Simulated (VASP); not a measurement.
# Mn3Si (Fm-3m) in VASP: single point with PBEsol

Aim: the single point of Mn3Si with PBEsol.

Everything below comes from runs of VASP 6.6.1. Logs are shortened: lines on timing, memory, paths and dates and some standing lists are left out, and cuts for length are marked.

**1. The cell of the first run**

The structure is cubic, space group Fm-3m (No. 225). The conventional cell has a = 5.681 Å, b = 5.681 Å, c = 5.681 Å, α = 90.00°, β = 90.00°, γ = 90.00°. Mn (site symmetry -43m) has 10 Mn at 2.46 to 2.84 Å and 4 Si at 2.46 Å within 3.2 Å. Mn (site symmetry m-3m) has 8 Mn at 2.46 Å and 6 Si at 2.84 Å within 3.2 Å. Within 3.2 Å of Si (site symmetry m-3m) lie 14 Mn at 2.46 to 2.84 Å.

**2. Single point, PBEsol, collinear spin, ferromagnetic start**

The input, INCAR:

```
PREC = Accurate
ENCUT = 540
EDIFF = 1E-6
ISMEAR = 0
SIGMA = 0.1
LREAL = F
LASPH = T
NELM = 300
ALGO = All
ISIF = 2
LWAVE = F
LCHARG = F
ISPIN = 2
MAGMOM = 4 4 4 0
LORBIT = 11
LMAXMIX = 4
GGA = PS
NBANDS = 34
GGA_COMPAT = F
ISEARCH = 1
KPAR = 4
```

The input, KPOINTS:

```
regular mesh
0
Gamma
  6 6 6
```

The input, POSCAR:

```
Mn3Si
1.0
    0.0000000000      2.8403466234      2.8403466234
    2.8403466234      0.0000000000      2.8403466234
    2.8403466234      2.8403466234      0.0000000000
Mn Si
3 1
Direct
    0.7500000000      0.7500000000      0.7500000000
    0.2500000000      0.2500000000      0.2500000000
    0.5000000000      0.5000000000      0.5000000000
    0.0000000000      0.0000000000      0.0000000000
```

Potentials or basis: VASP PAW PBE potentials, release 64 (Mn_pv, Si).

On the command line:

```console
cat potpaw_PBE.64/Mn_pv/POTCAR potpaw_PBE.64/Si/POTCAR > POTCAR
mpirun -np 4 vasp_std > vasp.out
```

OUTCAR:

```text
PREC = Accurate
   ENCUT = 540
   EDIFF = 1E-6
   ISMEAR = 0
   LREAL = F
   LASPH = T
   NELM = 300
   ISIF = 2
   ISPIN = 2
   LORBIT = 11
   GGA = PS

 ion  position               nearest neighbor table
   1  0.750  0.750  0.750-   3 2.46   3 2.46   4 2.46   4 2.46   4 2.46   4 2.46   3 2.46   3 2.46
                             2 2.84   2 2.84   2 2.84   2 2.84   2 2.84   2 2.84
   2  0.250  0.250  0.250-   4 2.46   4 2.46   3 2.46   3 2.46   4 2.46   3 2.46   4 2.46   3 2.46
                             1 2.84   1 2.84   1 2.84   1 2.84   1 2.84   1 2.84
   3  0.500  0.500  0.500-   2 2.46   2 2.46   1 2.46   1 2.46   2 2.46   1 2.46   2 2.46   1 2.46
                             4 2.84   4 2.84   4 2.84   4 2.84   4 2.84   4 2.84
   4  0.000  0.000  0.000-   1 2.46   1 2.46   2 2.46   2 2.46   2 2.46   2 2.46   1 2.46   1 2.46
                             3 2.84   3 2.84   3 2.84   3 2.84   3 2.84   3 2.84

  LATTYP: Found a face centered cubic cell.
 ALAT       =     5.6806932468

  Lattice vectors:

 A1 = (   0.0000000000,   2.8403466234,   2.8403466234)
 A2 = (   2.8403466234,   0.0000000000,   2.8403466234)
 A3 = (   2.8403466234,   2.8403466234,   0.0000000000)

Analysis of symmetry for initial positions (statically):
=====================================================================
 Subroutine PRICEL returns:
 Original cell was already a primitive cell.

 Routine SETGRP: Setting up the symmetry group for a
 face centered cubic supercell.

 Subroutine GETGRP returns: Found 48 space group operations
 (whereof 48 operations were pure point group operations)
 out of a pool of 48 trial point group operations.

The static configuration has the point symmetry O_h .

Analysis of symmetry for dynamics (positions and initial velocities):
=====================================================================
 Subroutine PRICEL returns:
 Original cell was already a primitive cell.

 Routine SETGRP: Setting up the symmetry group for a
 face centered cubic supercell.

 Subroutine GETGRP returns: Found 48 space group operations
 (whereof 48 operations were pure point group operations)
 out of a pool of 48 trial point group operations.

The dynamic configuration has the point symmetry O_h .

Analysis of structural, dynamic, and magnetic symmetry:
=====================================================================
 Subroutine PRICEL returns:
 Original cell was already a primitive cell.

 Routine SETGRP: Setting up the symmetry group for a
 face centered cubic supercell.

 Subroutine GETGRP returns: Found 48 space group operations
 (whereof 48 operations were pure point group operations)
 out of a pool of 48 trial point group operations.

The overall configuration has the point symmetry O_h .

 Subroutine INISYM returns: Found 48 space group operations
 (whereof 48 operations are pure point group operations),
 and found     1 'primitive' translations

----------------------------------------------------------------------------------------

                                     Primitive cell

  volume of cell :      45.8294

  direct lattice vectors                    reciprocal lattice vectors
     0.000000000  2.840346623  2.840346623    -0.176034853  0.176034853  0.176034853
     2.840346623  0.000000000  2.840346623     0.176034853 -0.176034853  0.176034853
     2.840346623  2.840346623  0.000000000     0.176034853  0.176034853 -0.176034853

  length of vectors
     4.016856717  4.016856717  4.016856717     0.304901309  0.304901309  0.304901309

  position of ions in fractional coordinates (direct lattice)
     0.750000000  0.750000000  0.750000000
     0.250000000  0.250000000  0.250000000
     0.500000000  0.500000000  0.500000000
     0.000000000  0.000000000  0.000000000

  ion indices of the primitive-cell ions
   primitive index   ion index
                 1           1
                 2           2
                 3           3
                 4           4

----------------------------------------------------------------------------------------

 KPOINTS: regular mesh

Automatic generation of k-mesh.
 Grid dimensions read from file:
 generate k-points for:    6    6    6

 Generating k-lattice:

  Cartesian coordinates                     Fractional coordinates (reciprocal lattice)
    -0.029339142  0.029339142  0.029339142     0.166666667  0.000000000  0.000000000
     0.029339142 -0.029339142  0.029339142     0.000000000  0.166666667  0.000000000
     0.029339142  0.029339142 -0.029339142     0.000000000  0.000000000  0.166666667

  Length of vectors
     0.050816885  0.050816885  0.050816885

  Shift w.r.t. Gamma in fractional coordinates (k-lattice)
     0.000000000  0.000000000  0.000000000

 Subroutine IBZKPT returns following result:
 ===========================================

 Found     16 irreducible k-points:

 Following reciprocal coordinates:
            Coordinates               Weight
  0.000000  0.000000  0.000000      1.000000
  0.166667  0.000000  0.000000      8.000000
  0.333333  0.000000  0.000000      8.000000
  0.500000  0.000000  0.000000      4.000000
  0.166667  0.166667  0.000000      6.000000
  0.333333  0.166667  0.000000     24.000000
[... 8 lines left out ...]
 -0.333333  0.333333  0.166667     24.000000
 -0.333333  0.500000  0.166667     12.000000
   k-points           NKPTS =     16   k-points in BZ     NKDIM =     16   number of bands    NBANDS=     34
   number of dos      NEDOS =    301   number of ions     NIONS =      4
   total plane-waves  NPLWV =  27000
   dimension x,y,z NGX =    30 NGY =   30 NGZ =   30
   dimension x,y,z NGXF=    60 NGYF=   60 NGZF=   60
   ions per type =               3   1
   NGX,Y,Z   is equivalent  to a cutoff of  12.42, 12.42, 12.42 a.u.
   NGXF,Y,Z  is equivalent  to a cutoff of  24.83, 24.83, 24.83 a.u.
 SYSTEM =  unknown system
   PREC   = accura    normal or accurate (medium, high low for compatibility)
   ISTART =      0    job   : 0-new  1-cont  2-samecut
   ICHARG =      2    charge: 1-file 2-atom 10-const
   ISPIN  =      2    spin polarized calculation?
   LNONCOLLINEAR =      F non collinear calculations
   LSORBIT =      F    spin-orbit coupling
   LASPH  =      T    aspherical Exc in radial PAW
   ENCUT  =  540.0 eV  39.69 Ry    6.30 a.u.   7.61  7.61  7.61*2*pi/ulx,y,z
   NELM   =    300;   NELMIN=  2; NELMDL= -5     # of ELM steps
   EDIFF  = 0.1E-05   stopping-criterion for ELM
   LREAL  =      F    real-space projection
   EDIFFG = 0.1E-04   stopping-criterion for IOM
   NSW    =      0    number of steps for IOM
   IBRION =     -1    ionic relax: 0-MD 1-quasi-New 2-CG
   NFREE  =      0    steps in history (QN), initial steepest desc. (CG)
   ISIF   =      2    stress and relaxation
   ISYM   =      2    0-nonsym 1-usesym 2-fastsym
   POTIM  = 0.5000    time-step for ionic-motion
   TEBEG  =    0.0;   TEEND  =   0.0 temperature during run
   PSTRESS=    0.0 pullay stress
   NELECT =      43.0000    total number of electrons
   NUPDOWN=      -1.0000    fix difference up-down
   EMIN   =  10.00;   EMAX   =-10.00  energy-range for DOS
   EFERMI =   0.00;   METHOD = LEGACY
   ISMEAR =     0;   SIGMA  =   0.10  broadening in eV -4-tet -1-fermi 0-gaus
   EFERMI_NEDOS =   21; number of points for ismear=-14 and -15
   IALGO  =     58    algorithm
   IMIX   =      4    mixing-type and parameters
     AMIX     =   0.40;   BMIX     =  1.00
     AMIX_MAG =   1.60;   BMIX_MAG =  1.00
  volume/ion in A,a.u.               =      11.46        77.32
  Fermi-wavevector in a.u.,A,eV,Ry     =   1.602690  3.028646 34.948150  2.568617
  Thomas-Fermi vector in A             =   2.699471
   LORBIT       =     11    0 simple, 1 ext, 2 COOP (PROOUT), +10 PAW based schemes
   GGA     = PS    functional components
   LHFCALC =     F    Hartree Fock is set to
   AEXX    =    0.0000 exact exchange contribution
   IVDW    =     0    specifies the selected vdW correction
   LEPSILON=     F    determine dielectric tensor
   LRPA    =     F    only Hartree local field effects (RPA)
 spin polarized calculation
 Gauss-broadening in eV      SIGMA  =   0.10
  energy-cutoff  :      540.00
  volume of cell :       45.83
 maximum number of plane-waves:      1315
   NGX = 15   NGY = 15   NGZ = 15

 number of electron      43.0000000 magnetization      12.0000000

 number of electron      43.0000004 magnetization       1.0294845

 Free energy of the ion-electron system (eV)
  ---------------------------------------------------
  ext. energy  EPLUGINS =         0.00000000
  ---------------------------------------------------
  free energy    TOTEN  =       -36.25735797 eV

  energy without entropy =      -36.23945266  energy(sigma->0) =      -36.24840532

 E-fermi :  10.4159     XC(G=0): -13.3650

 val. band max:       10.4006453379   @ k =  -0.3333   0.3333   0.1667
 cond. band min:      10.4323103055   @ k =   0.5000   0.1667   0.0000
 fundamental gap:      0.0316649676
 Fermi energy:        10.4159064683

 spin component 1

 k-point     1 :       0.0000    0.0000    0.0000
  band No.  band energies     occupation
      1     -38.6745      1.00000
      2     -38.6745      1.00000
      3     -38.6745      1.00000
      4     -36.8231      1.00000
      5     -36.8231      1.00000
      6     -36.8231      1.00000
[... 25 lines left out ...]
     32      16.5154      0.00000
     33      20.0589      0.00000

 k-point     2 :       0.1667    0.0000    0.0000
  band No.  band energies     occupation
      1     -38.6761      1.00000
      2     -38.6761      1.00000
      3     -38.6748      1.00000
      4     -36.8156      1.00000
      5     -36.8156      1.00000
      6     -36.8119      1.00000
[... 25 lines left out ...]
     32      16.7095      0.00000
     33      19.7063      0.00000
[... 466 lines left out ...]
     32      19.4574      0.00000
     33      20.7488      0.00000

 k-point    16 :      -0.3333    0.5000    0.1667
  band No.  band energies     occupation
      1     -38.6889      1.00000
      2     -38.6825      1.00000
      3     -38.6703      1.00000
      4     -36.8437      1.00000
      5     -36.8118      1.00000
      6     -36.7858      1.00000
[... 25 lines left out ...]
     32      20.0726      0.00000
     33      22.9104      0.00000
 Fermi energy:        10.4159064683

 spin component 2

 k-point     1 :       0.0000    0.0000    0.0000
  band No.  band energies     occupation
      1     -37.6149      1.00000
      2     -37.6149      1.00000
      3     -37.6149      1.00000
      4     -37.5437      1.00000
      5     -37.5437      1.00000
      6     -37.5437      1.00000
[... 25 lines left out ...]
     32      17.0541      0.00000
     33      20.2341      0.00000

 k-point     2 :       0.1667    0.0000    0.0000
  band No.  band energies     occupation
      1     -37.6172      1.00000
      2     -37.6117      1.00000
      3     -37.6117      1.00000
      4     -37.5490      1.00000
      5     -37.5490      1.00000
      6     -37.5420      1.00000
[... 25 lines left out ...]
     32      16.8706      0.00000
     33      19.8813      0.00000
[... 466 lines left out ...]
     32      19.5008      0.00000
     33      20.7609      0.00000

 k-point    16 :      -0.3333    0.5000    0.1667
  band No.  band energies     occupation
      1     -37.6628      1.00000
      2     -37.6338      1.00000
      3     -37.6230      1.00000
      4     -37.5537      1.00000
      5     -37.5159      1.00000
      6     -37.5109      1.00000
[... 25 lines left out ...]
     32      20.0512      0.00000
     33      22.7501      0.00000
 [bands above 33 left out]

------------------------ aborting loop because EDIFF is reached ----------------------------------------

  FORCE on cell =-STRESS in cart. coord.  units (eV):
  Direction    XX          YY          ZZ          XY          YZ          ZX
  --------------------------------------------------------------------------------------
  -------------------------------------------------------------------------------------
  Total       -3.4580486     -3.4580486     -3.4580486     -0.0000000     -0.0000000      0.0000000
  in kB     -120.8920254   -120.8920254   -120.8920254     -0.0000000     -0.0000000      0.0000000
  external PRESSURE =    -120.8920254 kB  Pullay stress =       0.0000000 kB

 VOLUME and BASIS-vectors are now :
 -----------------------------------------------------------------------------
  energy-cutoff  :      540.00
  volume of cell :       45.83
      direct lattice vectors                 reciprocal lattice vectors
     0.000000000  2.840346623  2.840346623    -0.176034853  0.176034853  0.176034853
     2.840346623  0.000000000  2.840346623     0.176034853 -0.176034853  0.176034853
     2.840346623  2.840346623  0.000000000     0.176034853  0.176034853 -0.176034853

 POSITION                                       TOTAL-FORCE (eV/Angst)
 -----------------------------------------------------------------------------------
      4.26052      4.26052      4.26052        -0.000000     -0.000000     -0.000000
      1.42017      1.42017      1.42017         0.000000      0.000000      0.000000
      2.84035      2.84035      2.84035         0.000000      0.000000     -0.000000
      0.00000      0.00000      0.00000         0.000000      0.000000     -0.000000
 -----------------------------------------------------------------------------------
    total drift:                                0.000000     -0.000000      0.000000

  FREE ENERGIE OF THE ION-ELECTRON SYSTEM (eV)
  ---------------------------------------------------
  free  energy   TOTEN  =       -36.2573579725 eV

  energy  without entropy=      -36.2394563712  energy(sigma->0) =      -36.24840717

 total charge

# of ion       s       p       d       tot
------------------------------------------
    1        0.343   6.365   5.242  11.951
    2        0.343   6.365   5.242  11.951
    3        0.383   6.365   5.095  11.843
    4        0.721   0.901   0.000   1.622
--------------------------------------------------
tot          1.791  19.997  15.580  37.368

 magnetization (x)

# of ion       s       p       d       tot
------------------------------------------
    1       -0.007  -0.015  -0.769  -0.792
    2       -0.007  -0.015  -0.769  -0.792
    3        0.025   0.028   2.485   2.537
    4        0.022   0.022   0.000   0.043
--------------------------------------------------
tot          0.032   0.019   0.946   0.998
```

Wall time 49 s (4 MPI ranks of Intel Xeon 6975P-C (Granite Rapids), shared host); peak memory 0.23 GiB.

Results:

| Item | Value |
| --- | --- |
| Free energy | -36.2574 eV |
| Pressure | -12.1 GPa |
| Band gap on the k mesh | zero (filled and empty bands overlap) |
| Net moment | 1.03 μB per cell |
| Site moments | Mn -0.79, +2.54 (each value once); Si +0.04 μB |
| Valence electrons inside the program's atomic spheres | Mn 11.95, 11.84 (each value once); Si 1.62 |

Caveat: the cell stands under tension; the PAW data sets were made with another functional, which shifts forces and pressure a little.

The gap in the log of VASP goes by the Fermi energy; the results here count the filled bands.